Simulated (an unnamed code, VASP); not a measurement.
# FeS2 in VASP and in the unnamed code

```
Fe S
1.0
     4.44000    0.00000    0.00000
     0.00000    5.39000    0.00000
     0.00000    0.00000    3.37000
Fe S
2 4
Direct
  0.00000 0.00000 0.00000
  0.50000 0.50000 0.50000
  0.20300 0.37500 0.00000
  0.29700 0.87500 0.50000
  0.79700 0.62500 0.00000
  0.70300 0.12500 0.50000
```

Alike in both runs: task relaxation of cell and atoms; functional PBE; dispersion D3(BJ); k mesh 6 × 4 × 8; occupations gaussian, width 0.02 eV; no spin polarisation.

```csv
,VASP,unnamed code
version,VASP 6.6.1,unnamed code
potentials or method,"VASP PAW PBE potentials, release 64 (Fe, S)","scalar-relativistic, plane waves, PAW"
plane-wave cutoff (eV),600,420
valence electrons in the cell,40,56
```

```tsv
	VASP	unnamed code	unnamed code less VASP
gap on the k mesh at the Fermi level, each at its own relaxed structure (eV)	0.96	0.98	+0.021
relaxed volume (Å³/atom)	13.15	13.15	-0.006
relaxed length of the cell vector where the two differ most in proportion (Å)	3.356	3.354	-0.0017
```

VASP's potentials hold 40 valence electrons a cell and the unnamed code's 56, so a difference there can come from the potentials and not from the codes.

Cost of the runs:

|  | VASP | unnamed code |
| --- | --- | --- |
| wall time | not given | 22 s |
| run on | 1 core | 2 threads |
| processor | AMD EPYC 7R13 (Zen 3) | AMD EPYC 7B13 (Zen 3) |
| launch command | `mpirun -np 1 vasp_std > vasp.out` | `dft run input.yaml --threads 2 --pin off --max-ram 5120MiB --backend cpu --events-out ev --progress --plain --runs-dir out` |

Each run was timed once on a shared host, so it is rough. The unnamed code's time covers its whole relaxation, of 6 steps. The unnamed code was a development build. These times show the scale of the cost.
